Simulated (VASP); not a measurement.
Set up this calculation in VASP 6.6.1, as the native input.

- Task: relaxation of the atoms
- Functional: PBE
- Dispersion: D3(BJ)
- Potentials or basis: VASP PAW PBE potentials, release 64 (B, Cl)
- Cutoff: 520 eV
- k mesh: 1 × 1 × 1
- Occupations: gaussian, width 0.005 eV
- Spin: no spin polarisation
- Dipole correction: no
- Further INCAR settings: ALGO = Normal; EDIFF = 1e-06; ISYM = 0; IBRION = 2; EDIFFG = -0.01; NSW = 100

The structure of BCl3 lies in POSCAR:

```
BCl3
1.0
   14.0000000000      0.0000000000      0.0000000000
    0.0000000000     14.5000000000      0.0000000000
    0.0000000000      0.0000000000     15.0000000000
B Cl
1 3
Direct
    0.4703825106      0.4993364090      0.5003087187
    0.5934558578      0.5003551428      0.4991264741
    0.4079685580      0.6037505811      0.5008735259
    0.4065441422      0.3962494189      0.4992874061
```

The input as run:

INCAR

```
PREC     = Accurate       # precision mode
ENCUT    = 520            # plane-wave cutoff, eV
EDIFF    = 1E-6           # SCF threshold, eV
ISMEAR   = 0              # smearing method
SIGMA    = 0.005          # smearing width, eV
LREAL    = F              # projectors in reciprocal space
LASPH    = T              # aspherical terms in the spheres
NELM     = 100            # most SCF steps
ALGO     = Normal         # electronic algorithm
ISIF     = 2              # what is computed and relaxed
LWAVE    = F              # write WAVECAR
LCHARG   = F              # write CHGCAR
GGA      = PE             # functional
IVDW     = 12             # dispersion correction
IBRION   = 2              # ionic algorithm
NSW      = 100            # ionic steps
EDIFFG   = -0.01          # ionic threshold
ISYM     = 0
```

KPOINTS

```
regular mesh
0
Gamma
  1 1 1
```

Potentials or basis: VASP PAW PBE potentials, release 64 (B, Cl).

The run is started by

```console
$ cat potpaw_PBE.64/B/POTCAR potpaw_PBE.64/Cl/POTCAR > POTCAR
$ mpirun -np 1 vasp_gam > vasp.out
```

It gave:

| Property | Result |
| --- | --- |
| Energy gained by relaxing | 1.6 meV/atom |
| Ionic steps | 10 |
| Largest force after relaxing | 0.007 eV/Å |
| Gap between the frontier levels | 4.99 eV |
| Dispersion energy per atom | -0.031 eV |

Run time: 8 min on 1 thread of AMD EPYC 9R45 96-Core Processor (Zen 5), with other jobs on the host, peak memory 1.8 GiB.
